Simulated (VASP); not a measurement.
A run of VASP 6.6.1 is set up as follows.

INCAR

```
ALGO = Normal ; EDIFF = 1E-6
ENCUT = 500 ; GGA = CA
GGA_COMPAT = F ; ISIF = 2
ISMEAR = 0 ; LASPH = T
LCHARG = F ; LREAL = F
LWAVE = F ; NBANDS = 12
NELM = 120 ; PREC = Accurate
SIGMA = 0.1
```

The input KPOINTS:

```
k-points
0
Gamma
  16 16 16
```

File POSCAR:

```
V
1.0
   -1.4628555117      1.4628555117      1.4628555117
    1.4628555117     -1.4628555117      1.4628555117
    1.4628555117      1.4628555117     -1.4628555117
V
1
Direct
    0.0000000000      0.0000000000      0.0000000000
```

Potentials or basis: VASP PAW LDA potentials, release 64 (V_sv).

Command:

```console
$ cat potpaw_LDA.64/V_sv/POTCAR > POTCAR
$ mpirun -np 1 vasp_std > vasp.out
```

(1) What does it give for the pressure?

(2) Predict the band gap on the k mesh.

Results:

(1) 0.3 GPa.

(2) zero (an odd number of electrons rules out a gap without spin polarisation).

The LDA single point behind this needed 11 s (wall time) on one MPI rank of Intel Xeon 8481C. The host was shared with other jobs.
